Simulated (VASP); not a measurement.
# W4C4N in VASP: further runs, part 2 of 2

VASP 6.6.1.

### 4 Single point, PBE+D3(BJ)

File INCAR:

```
PREC = Accurate ; ENCUT = 520
EDIFF = 1E-7 ; ISMEAR = -1
SIGMA = 0.1 ; LREAL = Auto
LASPH = True ; NELM = 100
ALGO = Normal ; ISIF = 2
LWAVE = False ; LCHARG = False
GGA = PE ; IVDW = 12
NBANDS = 92
```

File KPOINTS:

```
regular mesh
0
Gamma
  3 3 1
```

File POSCAR:

```
W4C4N
1.0
    5.7980000000      0.0000000000      0.0000000000
   -2.8990000000      5.0212150000      0.0000000000
    0.0000000000      0.0000000000     15.2456000000
W C N
8 8 2
Direct
    0.0000000000      0.0000000000      0.0655926956
   -0.0001576543     -0.0001804344      0.2531784253
   -0.0000000498      0.4999999004      0.0655926956
   -0.0001591373      0.4997465753      0.2530552422
    0.5000000000      0.0000000000      0.0655926956
    0.4997985013     -0.0002067229      0.2532566773
    0.4999999502      0.4999999004      0.0655926956
    0.4997098786      0.4996643243      0.2531560581
    0.3332839568      0.1665786070      0.1521170698
    0.3329151552      0.1663615280      0.3261305557
    0.3333063992      0.6666259063      0.1520842735
    0.3329638005      0.6661228408      0.3259760849
    0.8332708436      0.1665823909      0.1521111009
    0.8332470819      0.1665997174      0.3260436454
    0.8332860344      0.6666089781      0.1520606601
    0.8328365949      0.6661768118      0.3258357821
    1.1473098762      0.8188653543      0.5264777378
    0.9765452813      0.6144700038      0.5226572257
```

Potentials or basis: VASP PAW PBE potentials, release 64 (W_sv, C, N).

Started as:

```
cat potpaw_PBE.64/W_sv/POTCAR potpaw_PBE.64/C/POTCAR potpaw_PBE.64/N/POTCAR > POTCAR
mpirun -np 1 vasp_std > vasp.out
```

OUTCAR:

```text
PREC = Accurate
   ENCUT = 520
   EDIFF = 1E-7
   ISMEAR = -1
   LREAL = Auto
   LASPH = True
   NELM = 100
   ISIF = 2
   GGA = PE
   IVDW = 12
 IVDW          = 12

 ion  position               nearest neighbor table
   1  0.000  0.000  0.066-  15 2.13   9 2.13  13 2.13   2 2.86   3 2.90   7 2.90   5 2.90   5 2.90
                             3 2.90   7 2.90
   2  1.000  1.000  0.253-  16 2.01  10 2.01  14 2.01  13 2.27  15 2.28   9 2.28   1 2.86   8 2.90
                             4 2.90   6 2.90   6 2.90   4 2.90   8 2.90
   3  1.000  0.500  0.066-  15 2.13  11 2.13  13 2.13   4 2.86   1 2.90   5 2.90   7 2.90   7 2.90
                             5 2.90   1 2.90
   4  1.000  0.500  0.253-  12 2.01  16 2.01  14 2.01  13 2.27  11 2.27  15 2.27   3 2.86   8 2.90
                             2 2.90   6 2.90   6 2.90   2 2.90   8 2.90
   5  0.500  0.000  0.066-  13 2.13   9 2.13  11 2.13   6 2.86   7 2.90   3 2.90   1 2.90   1 2.90
                             7 2.90   3 2.90
   6  0.500  1.000  0.253-  14 2.01  12 2.01  10 2.01  11 2.28   9 2.28  13 2.28   5 2.86   8 2.90
                             2 2.90   4 2.90   4 2.90   2 2.90   8 2.90
   7  0.500  0.500  0.066-  15 2.13  11 2.13   9 2.13   8 2.86   5 2.90   1 2.90   3 2.90   3 2.90
                             1 2.90   5 2.90
   8  0.500  0.500  0.253-  16 2.01  12 2.01  10 2.01   9 2.27  11 2.28  15 2.28   7 2.86   2 2.90
                             4 2.90   6 2.90   6 2.90   4 2.90   2 2.90
   9  0.333  0.167  0.152-   1 2.13   5 2.13   7 2.13   8 2.27   2 2.28   6 2.28
  10  0.333  0.166  0.326-   2 2.01   6 2.01   8 2.01
  11  0.333  0.667  0.152-   3 2.13   7 2.13   5 2.13   4 2.27   8 2.28   6 2.28
  12  0.333  0.666  0.326-   8 2.01   4 2.01   6 2.01
  13  0.833  0.167  0.152-   5 2.13   1 2.13   3 2.13   4 2.27   2 2.27   6 2.28
  14  0.833  0.167  0.326-   6 2.01   2 2.01   4 2.01
  15  0.833  0.667  0.152-   7 2.13   3 2.13   1 2.13   4 2.27   2 2.28   8 2.28
  16  0.833  0.666  0.326-   8 2.01   2 2.01   4 2.01
  17  0.147  0.819  0.526-  18 1.10
  18  0.977  0.614  0.523-  17 1.10

  LATTYP: Found a hexagonal cell.
 ALAT       =     5.7980000000
 C/A-ratio  =     2.6294584339

  Lattice vectors:

 A1 = (   5.7980000000,   0.0000000000,   0.0000000000)
 A2 = (  -2.8990000000,   5.0212150000,   0.0000000000)
 A3 = (   0.0000000000,   0.0000000000,  15.2456000000)

Analysis of symmetry for initial positions (statically):
=====================================================================
 Subroutine PRICEL returns:
 Original cell was already a primitive cell.

 Routine SETGRP: Setting up the symmetry group for a
 hexagonal supercell.

 Subroutine GETGRP returns: Found  1 space group operations
 (whereof  1 operations were pure point group operations)
 out of a pool of 24 trial point group operations.

The static configuration has the point symmetry C_1 .

Analysis of symmetry for dynamics (positions and initial velocities):
=====================================================================
 Subroutine PRICEL returns:
 Original cell was already a primitive cell.

 Routine SETGRP: Setting up the symmetry group for a
 hexagonal supercell.

 Subroutine GETGRP returns: Found  1 space group operations
 (whereof  1 operations were pure point group operations)
 out of a pool of 24 trial point group operations.

The dynamic configuration has the point symmetry C_1 .

 Subroutine INISYM returns: Found  1 space group operations
[... 90 lines left out ...]
  0.333333  0.333333  0.000000      2.000000
   k-points           NKPTS =      5   k-points in BZ     NKDIM =      5   number of bands    NBANDS=     92
   number of dos      NEDOS =    301   number of ions     NIONS =     18
   total plane-waves  NPLWV = 276480
   dimension x,y,z NGX =    48 NGY =   48 NGZ =  120
   dimension x,y,z NGXF=    96 NGYF=   96 NGZF=  240
   ions per type =               8   8   2
   NGX,Y,Z   is equivalent  to a cutoff of  13.76, 13.76, 13.09 a.u.
   NGXF,Y,Z  is equivalent  to a cutoff of  27.53, 27.53, 26.17 a.u.
 SYSTEM =  unknown system
   PREC   = accura    normal or accurate (medium, high low for compatibility)
   ISTART =      0    job   : 0-new  1-cont  2-samecut
   ICHARG =      2    charge: 1-file 2-atom 10-const
   ISPIN  =      1    spin polarized calculation?
   LNONCOLLINEAR =      F non collinear calculations
   LSORBIT =      F    spin-orbit coupling
   LASPH  =      T    aspherical Exc in radial PAW
   ENCUT  =  520.0 eV  38.22 Ry    6.18 a.u.  10.78 10.78 28.35*2*pi/ulx,y,z
   NELM   =    100;   NELMIN=  2; NELMDL= -5     # of ELM steps
   EDIFF  = 0.1E-06   stopping-criterion for ELM
   LREAL  =      T    real-space projection
   EDIFFG = 0.1E-05   stopping-criterion for IOM
   NSW    =      0    number of steps for IOM
   IBRION =     -1    ionic relax: 0-MD 1-quasi-New 2-CG
   NFREE  =      0    steps in history (QN), initial steepest desc. (CG)
   ISIF   =      2    stress and relaxation
   ISYM   =      2    0-nonsym 1-usesym 2-fastsym
   POTIM  = 0.5000    time-step for ionic-motion
   TEBEG  =    0.0;   TEEND  =   0.0 temperature during run
   PSTRESS=    0.0 pullay stress
   NELECT =     154.0000    total number of electrons
   NUPDOWN=      -1.0000    fix difference up-down
   EMIN   =  10.00;   EMAX   =-10.00  energy-range for DOS
   EFERMI =   0.00;   METHOD = LEGACY
   ISMEAR =    -1;   SIGMA  =   0.10  broadening in eV -4-tet -1-fermi 0-gaus
   EFERMI_NEDOS =   21; number of points for ismear=-14 and -15
   IALGO  =     38    algorithm
   IMIX   =      4    mixing-type and parameters
     AMIX     =   0.40;   BMIX     =  1.00
     AMIX_MAG =   1.60;   BMIX_MAG =  1.00
  volume/ion in A,a.u.               =      24.66       166.40
  Fermi-wavevector in a.u.,A,eV,Ry     =   1.150371  2.173886 18.005314  1.323353
  Thomas-Fermi vector in A             =   2.287035
   LORBIT       =      0    0 simple, 1 ext, 2 COOP (PROOUT), +10 PAW based schemes
   GGA     = PE    functional components
   LHFCALC =     F    Hartree Fock is set to
   AEXX    =    0.0000 exact exchange contribution
   IVDW    =    12    specifies the selected vdW correction
   LEPSILON=     F    determine dielectric tensor
   LRPA    =     F    only Hartree local field effects (RPA)
 non-spin polarized calculation
  energy-cutoff  :      520.00
  volume of cell :      443.85
 maximum number of plane-waves:     11985
 NGX is ok and might be reduce to    48

 number of electron     153.9999995 magnetization

 Free energy of the ion-electron system (eV)
  ---------------------------------------------------
  ext. energy  EPLUGINS =         0.00000000
  ---------------------------------------------------
  free energy    TOTEN  =      -179.13577630 eV

  energy without entropy =     -178.99389990  energy(sigma->0) =     -179.06483810

 E-fermi :   1.2619     XC(G=0):  -7.1319

 val. band max:        0.8217438230   @ k =   0.3333   0.3333   0.0000
 cond. band min:       1.3476796077   @ k =   0.0000   0.0000   0.0000
 fundamental gap:      0.5259357847
 Fermi energy:         1.2618975214

 k-point     1 :       0.0000    0.0000    0.0000
  band No.  band energies     occupation
      1     -72.9040      2.00000
      2     -72.8431      2.00000
      3     -72.8409      2.00000
      4     -72.8388      2.00000
      5     -72.8320      2.00000
      6     -72.7747      2.00000
[... 449 lines left out ...]
     88       3.3833      0.00000
     89       3.6598      0.00000
 [bands above 89 left out]

------------------------ aborting loop because EDIFF is reached ----------------------------------------

 Edisp (eV)   -4.90078

 E8    (eV) :    -2.2814

  FORCE on cell =-STRESS in cart. coord.  units (eV):
  Direction    XX          YY          ZZ          XY          YZ          ZX
  --------------------------------------------------------------------------------------
  -------------------------------------------------------------------------------------
  Total       6.15265     7.47674     0.64022     0.65935     0.21048     0.08666
  in kB      22.20962    26.98927     2.31103     2.38009     0.75980     0.31283
  external pressure =       17.17 kB  Pullay stress =        0.00 kB

 VOLUME and BASIS-vectors are now :
 -----------------------------------------------------------------------------
  energy-cutoff  :      520.00
  volume of cell :      443.85
      direct lattice vectors                 reciprocal lattice vectors
     5.798000000  0.000000000  0.000000000     0.172473267  0.099577493  0.000000000
    -2.899000000  5.021215000  0.000000000     0.000000000  0.199154985  0.000000000
     0.000000000  0.000000000 15.245600000     0.000000000  0.000000000  0.065592696

 POSITION                                       TOTAL-FORCE (eV/Angst)
 -----------------------------------------------------------------------------------
      0.00000      0.00000      1.00000        -0.000543     -0.002349     -0.059511
      2.89861      5.02031      3.85986        -0.000144     -0.000752     -0.037936
      4.34850      2.51061      1.00000        -0.001276     -0.003727     -0.075195
      4.34831      2.50934      3.85798        -0.000652     -0.001570     -0.038902
      2.89900      0.00000      1.00000        -0.001212     -0.001454     -0.049628
     -0.00057      5.02018      3.86105        -0.001621     -0.001043     -0.037816
[... 10 lines left out ...]
     -1.51979      4.11170      8.02647         0.649692      1.663652      0.094796
      3.88066      3.08539      7.96822        -0.642423     -1.647946     -0.098453
 -----------------------------------------------------------------------------------
    total drift:                               -0.002882     -0.005617      0.024298

  FREE ENERGIE OF THE ION-ELECTRON SYSTEM (eV)
  ---------------------------------------------------
  free  energy   TOTEN  =      -184.0365525902 eV

  energy  without entropy=     -183.8946761874  energy(sigma->0) =     -183.96561439
```

Wall time 14 min (1 thread of Intel Xeon Platinum 8559C (Emerald Rapids), shared host); peak memory 0.62 GiB.

What came out:

```
Free energy                : -184.0366 eV
Largest force              : 1.789 eV/Å
Band gap on the k mesh     : zero (bands 77 and 78 overlap by 0.73 eV)
Dispersion energy per atom : -0.272 eV
```

Forces on the atoms (eV/Å):
```
W   -0.001 -0.002 -0.060
W    0.000 -0.001 -0.038
W   -0.001 -0.004 -0.075
W   -0.001 -0.002 -0.039
W   -0.001 -0.001 -0.050
W   -0.002 -0.001 -0.038
W   -0.002 -0.006 -0.062
W   -0.001 -0.003 -0.037
C    0.000 -0.002  0.001
C    0.002  0.003  0.096
C    0.000  0.000  0.002
C    0.001  0.003  0.100
C    0.000 -0.001  0.004
C    0.001  0.002  0.101
C    0.000  0.000  0.001
C   -0.001  0.000  0.097
N    0.650  1.664  0.095
N   -0.642 -1.648 -0.098
```

Levels at points of the mesh, in eV from the Fermi level:
```
           k point  band 75  band 76  band 77  band 78  band 79  band 80
(0.00, 0.00, 0.00)     0.09     0.29     0.29     0.29     1.05     1.17
```

Caveat: the k points lie up to 0.42 Å⁻¹ apart, too coarse for converged energies and pressures of a metal; the standard files for N, O and F lose accuracy on very short bonds; there is no dipole correction, which matters where the two faces differ; spin-orbit coupling is left out, which moves the levels of the heavy elements.

### 5 The runs side by side

```tsv
cell	gap on the mesh (eV)	largest force (eV/Å)
as given, atomic positions A	none	1.75
as given, atomic positions B	none	1.77
as given, atomic positions C	none	1.79
```

Alike in all rows: task single point; level PBE+D3(BJ); potentials or basis VASP PAW PBE potentials, release 64 (W_sv, C, N); no spin polarisation; k mesh 3 × 3 × 1; cutoff (eV) 520; smearing fermi-dirac 0.1 eV.

Caveats: all runs use coarse meshes; the standard files for N, O and F lose accuracy on very short bonds; there is no dipole correction, which matters where the two faces differ; spin-orbit coupling is left out, which moves the levels of the heavy elements.

Total energies depend on the potentials used, so only differences within one code and one set of settings carry meaning.

The gap in the log of VASP goes by the Fermi energy; the results here count the filled bands.